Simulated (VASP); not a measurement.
Write the native input for VASP 6.6.1 that does the following.

```yaml
Task: relaxation of cell and atoms
Functional: RPBE
Potentials_or_basis: VASP PAW PBE potentials, release 64 (Cs_sv)
Cutoff: 600 eV
k_mesh: 7 × 7 × 7
Occupations: fermi-dirac, width 0.05 eV
Spin: no spin polarisation
Dipole_correction: no
Further_INCAR_settings: ALGO = Normal; EDIFF = 1e-06; IBRION = 2; EDIFFG = -0.01; NSW = 60; ISIF = 3
```

The structure of Cs lies in POSCAR:

```
Cs
1.0
   -2.7500754600      2.7500754600      4.0972389800
    2.7500754600     -2.7500754600      4.0972389800
    2.7500754600      2.7500754600     -4.0972389800
Cs
1
Direct
    0.0000000000      0.0000000000      0.0000000000
```

One way to write it, as run:

INCAR

```
SYSTEM = Cs
ALGO = Normal
EDIFF = 1E-6
EDIFFG = -0.01
ENCUT = 600
GGA = RP
IBRION = 2
ISIF = 3
ISMEAR = -1
LASPH = .True.
LCHARG = .False.
LREAL = .False.
LWAVE = .False.
NELM = 60
NSW = 60
PREC = Accurate
SIGMA = 0.05
```

KPOINTS

```
k-points
0
Gamma
  7 7 7
  0 0 0
```

Potentials or basis: VASP PAW PBE potentials, release 64 (Cs_sv).

The run is started by

```sh
$ cat potpaw_PBE.64/Cs_sv/POTCAR > POTCAR
$ mpirun -np 1 vasp_std > vasp.out
```

It gave:

- Relaxed volume: 131.00 Å³/atom
- Relaxed cell: a = 5.701 Å, b = 5.701 Å, c = 5.701 Å, α = 120.01°, β = 120.01°, γ = 89.98°
- Space group after relaxing (to 0.1 Å): Fm-3m (No. 225)
- Energy gained by relaxing: 3.0 meV/atom
- Ionic steps: 11
- Pressure after relaxing: 0.0 GPa
- Band gap on the k mesh: zero (an odd number of electrons rules out a gap without spin polarisation)

Caveat: the PAW data sets were made with another functional, which shifts forces and pressure a little; spin-orbit coupling is left out, which moves the levels of the heavy elements.

Run time: 3.8 min on 1 thread of Intel(R) Xeon(R) Platinum 8259CL CPU @ 2.50GHz (Skylake/Cascade Lake), with other jobs on the host, peak memory 0.35 GiB.
